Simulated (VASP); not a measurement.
Wanted: the native input for a VASP 6.6.1 run.

- Task: density of states
- Functional: PBE
- Potentials or basis: VASP PAW PBE potentials, release 64 (Eu)
- Cutoff: 520 eV
- k mesh: 12 × 12 × 12
- Occupations: fermi-dirac, width 0.03 eV
- Spin: collinear spin, ferromagnetic start
- Starting moments: [7.0] μB
- Dipole correction: no
- k mesh for the DOS: 18 × 18 × 18
- Occupations for the DOS: tetrahedron
- Further INCAR settings: ALGO = Normal; EDIFF = 1e-07

Eu:

```
Eu
1.0
     0.00000    2.74182    2.74182
     2.74182    0.00000    2.74182
     2.74182    2.74182    0.00000
Eu
1
Direct
  0.00000 0.00000 0.00000
```

One way to write it, as run:

POSCAR

```
Eu
1.0
    0.0000000000      2.7418205909      2.7418205909
    2.7418205909      0.0000000000      2.7418205909
    2.7418205909      2.7418205909      0.0000000000
Eu
1
Direct
    0.0000000000      0.0000000000      0.0000000000
```

INCAR.step1

```
PREC     = Accurate       # precision mode
ENCUT    = 520            # plane-wave cutoff, eV
EDIFF    = 1E-7           # SCF threshold, eV
ISMEAR   = -1             # smearing method
SIGMA    = 0.03           # smearing width, eV
LREAL    = F              # projectors in reciprocal space
LASPH    = T              # aspherical terms in the spheres
NELM     = 150            # most SCF steps
ALGO     = Normal         # electronic algorithm
ISIF     = 2              # what is computed and relaxed
LWAVE    = F              # write WAVECAR
LCHARG   = T              # write CHGCAR
ISPIN    = 2              # spin polarisation
MAGMOM   = 7              # initial moments
LMAXMIX  = 6              # l up to which the mixer works
GGA      = PE             # functional
NBANDS   = 18             # bands
```

KPOINTS.step1

```
regular mesh
0
Gamma
  12 12 12
```

INCAR.step2

```
PREC     = Accurate       # precision mode
ENCUT    = 520            # plane-wave cutoff, eV
EDIFF    = 1E-7           # SCF threshold, eV
ISMEAR   = -5             # smearing method
SIGMA    = 0.03           # smearing width, eV
LREAL    = F              # projectors in reciprocal space
LASPH    = T              # aspherical terms in the spheres
NELM     = 150            # most SCF steps
ALGO     = Normal         # electronic algorithm
ISIF     = 2              # what is computed and relaxed
LWAVE    = F              # write WAVECAR
LCHARG   = F              # write CHGCAR
ISPIN    = 2              # spin polarisation
MAGMOM   = 7              # initial moments
LORBIT   = 11             # projections on sites
LMAXMIX  = 6              # l up to which the mixer works
GGA      = PE             # functional
NEDOS    = 1001           # points of the DOS
ICHARG   = 11             # starting density
```

KPOINTS.step2

```
regular mesh
0
Gamma
  18 18 18
```

Potentials or basis: VASP PAW PBE potentials, release 64 (Eu).

The run is started by

```sh
$ cat potpaw_PBE.64/Eu/POTCAR > POTCAR
$ cp INCAR.step1 INCAR
$ cp KPOINTS.step1 KPOINTS
$ mpirun -np 1 vasp_std > vasp.out
$ cp INCAR.step2 INCAR
$ cp KPOINTS.step2 KPOINTS
$ mpirun -np 1 vasp_std > vasp.out
```

Results of the run:

```json
{
 "Net moment": "7.55 μB per cell",
 "Site moments": "Eu +6.72 μB",
 "Valence electrons inside the program's atomic spheres": "Eu 14.73"
}
```

Caveat: spin-orbit coupling is left out, which moves the levels of the heavy elements.

It took 7.8 min on 1 thread of Intel(R) Xeon(R) Platinum 8124M CPU @ 3.00GHz (Skylake/Cascade Lake), with other jobs on the host, peak memory 0.35 GiB.
